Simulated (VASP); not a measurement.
Here is a VASP 6.6.1 calculation.

POSCAR

```
Cs
1.0
    5.4297518802      0.0000000000      0.0000000000
   -2.7148759401      4.7023030645      0.0000000000
    0.0000000000      0.0000000000     17.8769548176
Cs
4
Direct
    0.0000000000      0.0000000000      1.0000000000
    0.0000000000      0.0000000000      0.5000000000
    0.3333333333      0.6666666667      0.2500000000
    0.6666666667      0.3333333333      0.7500000000
```

The input INCAR.step1:

```
ALGO = Normal ; EDIFF = 1E-4
ENCUT = 520 ; GGA = PE
ISMEAR = -1 ; LASPH = T
LCHARG = F ; LREAL = F
LWAVE = T ; NBANDS = 26
NELM = 60 ; PREC = Accurate
SIGMA = 0.1
```

INCAR.step2

```
ALGO = Normal ; EDIFF = 1E-7
ENCUT = 520 ; ISIF = 2
ISMEAR = -1 ; ISTART = 1
LASPH = T ; LCHARG = T
LELF = T ; LMIXTAU = T
LREAL = F ; LVHAR = T
LWAVE = F ; METAGGA = R2SCAN
NBANDS = 26 ; NELM = 60
PREC = Accurate ; SIGMA = 0.1
```

KPOINTS

```
k-points
0
Gamma
  8 8 2
```

Potentials or basis: VASP PAW PBE potentials, release 64 (Cs_sv).

Run with:

```sh
$ cat potpaw_PBE.64/Cs_sv/POTCAR > POTCAR
$ cp INCAR.step1 INCAR
$ mpirun -np 1 vasp_std > vasp.out
$ cp INCAR.step2 INCAR
$ mpirun -np 1 vasp_std > vasp.out
```

**Question.** Estimate the pressure.

**Answer.** 0.2 GPa.

**Question.** Estimate the band gap on the k mesh.

**Answer.** Zero (bands 18 and 19 overlap by 1.64 eV).

Caveat: the PAW data sets were made with another functional, which shifts forces and pressure a little; spin-orbit coupling is left out, which moves the levels of the heavy elements.

Run time: the r2SCAN single point behind this (4 atoms in its input) took 43 min (wall time) on one MPI rank of Intel Xeon 8259CL. The host was shared, so the time is rough.
